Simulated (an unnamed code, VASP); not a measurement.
**AlP: VASP beside the unnamed code**

INCAR

```
ALGO = Normal
EDIFF = 1E-6
ENCUT = 500
GGA = RP
GGA_COMPAT = F
ISIF = 2
ISMEAR = 1
IVDW = 12
LASPH = T
LCHARG = F
LREAL = F
LWAVE = F
NBANDS = 11
NELM = 120
PREC = Accurate
SIGMA = 0.05
```

Contents of KPOINTS:

```
k-points
0
Gamma
  8 8 8
```

The input POSCAR:

```
AlP
1.0
    0.0000000000      2.7435501949      2.7435501949
    2.7435501949      0.0000000000      2.7435501949
    2.7435501949      2.7435501949      0.0000000000
P Al
1 1
Direct
    0.7500000000      0.7500000000      0.7500000000
    0.0000000000      0.0000000000      0.0000000000
```

input.yaml

```yaml
crystal:
  lattice:
    - [0.0, 2.7435501949, 2.7435501949]
    - [2.7435501949, 0.0, 2.7435501949]
    - [2.7435501949, 2.7435501949, 0.0]
  atoms:
    - { symbol: P, position: [0.75, 0.75, 0.75] }
    - { symbol: Al, position: [0.0, 0.0, 0.0] }
hamiltonian:
  xc: rpbe
  pseudopotentials: { kind: paw }
  dispersion: d3bj
kpoints:
  mp_grid: { grid: [8, 8, 8] }
scf:
  occupations: { method: cold, width: 0.05 }
output:
  forces: true
  stress: true
  eigenvalues: true
```

Alike in both runs: task single point; functional RPBE; dispersion D3(BJ); k mesh 8 × 8 × 8; no spin polarisation.

|  | VASP | unnamed code |
| --- | --- | --- |
| version | VASP 6.6.1 | unnamed code |
| potentials or method | VASP PAW PBE potentials, release 64 (P, Al) | unnamed-code PAW |
| plane-wave cutoff (eV) | 500 | 420 |
| occupations | methfessel-paxton of order 1, width 0.05 eV | cold, width 0.05 eV |
| valence electrons in the cell | 8 | 8 |

The unnamed code gave:

| Quantity | Value |
| --- | --- |
| gap on the k mesh at the Fermi level (eV) | 1.69 |
| least direct gap on the mesh (eV) | 3.32 |
| pressure (GPa) | -7.6 |

**Question.** What did VASP give for the same quantities?

**Answer.** gap on the k mesh at the Fermi level (eV): 1.69; least direct gap on the mesh (eV): 3.32; pressure (GPa): -7.8.

VASP's potentials were made for PBE, not for RPBE.

Time and hardware:

|  | VASP | unnamed code |
| --- | --- | --- |
| wall time | not given | 1.1 s |
| run on | 1 core | 1 thread |
| processor | Intel Xeon 8259CL | Arm Neoverse V2 |
| launch command | `mpirun -np 1 vasp_std > vasp.out` | `dft run input.yaml --threads 1 --pin off --max-ram 2560MiB --backend cpu --events-out ev --progress --plain --runs-dir out` |

Each time is that of a single run on a shared host, so it is rough. A time includes anything else that the run computed. The unnamed code was a development build.
